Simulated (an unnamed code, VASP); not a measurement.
**AlRu in VASP and in the unnamed code**

File INCAR:

```
SYSTEM = AlRu
ALGO = Fast
EDIFF = 1E-7
ENCUT = 520
GGA = PS
ISIF = 2
ISMEAR = 0
LASPH = .TRUE.
LCHARG = .FALSE.
LREAL = .FALSE.
LWAVE = .FALSE.
NBANDS = 16
NELM = 60
PREC = Accurate
SIGMA = 0.15
```

The input KPOINTS:

```
k-points
0
G
  20 20 20
  0 0 0
```

File POSCAR:

```
AlRu
1.0
    2.9764078218      0.0000000000      0.0000000000
    0.0000000000      2.9764078218      0.0000000000
    0.0000000000      0.0000000000      2.9764078218
Al Ru
1 1
Direct
   -0.0534533691     -0.0534533691     -0.0755944795
    0.5000000000      0.5000000000      0.5000000000
```

Input for the unnamed code:

```yaml
crystal:
  lattice:
    - [2.9764078218, 0.0, 0.0]
    - [0.0, 2.9764078218, 0.0]
    - [0.0, 0.0, 2.9764078218]
  atoms:
    - { symbol: Al, position: [-0.0534533691, -0.0534533691, -0.0755944795] }
    - { symbol: Ru, position: [0.5, 0.5, 0.5] }
basis:
  ecutwfc: 420
kpoints:
  mp_grid: { grid: [20, 20, 20] }
hamiltonian:
  xc: pbesol
scf:
  occupations: { method: gaussian, width: 0.15 }
output:
  forces: true
  stress: true
  eigenvalues: true
```

Alike in both runs: task single point; functional PBEsol; k mesh 20 × 20 × 20; occupations gaussian, width 0.15 eV; no spin polarisation.

```csv
,VASP,unnamed code
version,VASP 6.6.1,unnamed code
potentials or method,"VASP PAW PBE potentials, release 64 (Al, Ru_pv)","scalar-relativistic, plane waves, PAW"
plane-wave cutoff (eV),520,420
valence electrons in the cell,17,19
```

|  | VASP | unnamed code | unnamed code less VASP |
| --- | --- | --- | --- |
| gap on the k mesh at the Fermi level (eV) | none | none | - |
| pressure (GPa) | 8.5 | 8.3 | -0.15 |
| traceless stress, the component that is largest in VASP (GPa) | 6.35 | 6.27 | -0.073 |
| rms of the force components (eV/Å) | 1.791 | 1.773 | -0.0186 |

VASP's potentials were made for PBE, not for PBEsol. Atom by atom the forces differ by 0.019 eV/Å (rms over components). A gap of «none» marks a metal or a gap that the smearing closes. VASP's potentials hold 17 valence electrons a cell and the unnamed code's 19, so a difference there can come from the potentials and not from the codes.

How long it took:

- unnamed code: 28 s of wall time on 2 threads of an Intel Xeon Platinum 8259CL (Skylake/Cascade Lake), started by `dft run input.yaml --threads 2 --pin off --max-ram 5120MiB --backend cpu --events-out ev --progress --plain --runs-dir out`.

Each time is that of a single run on a host shared with other jobs, which can slow it. A run may also have computed things that aren't shown. The unnamed code was a development build.
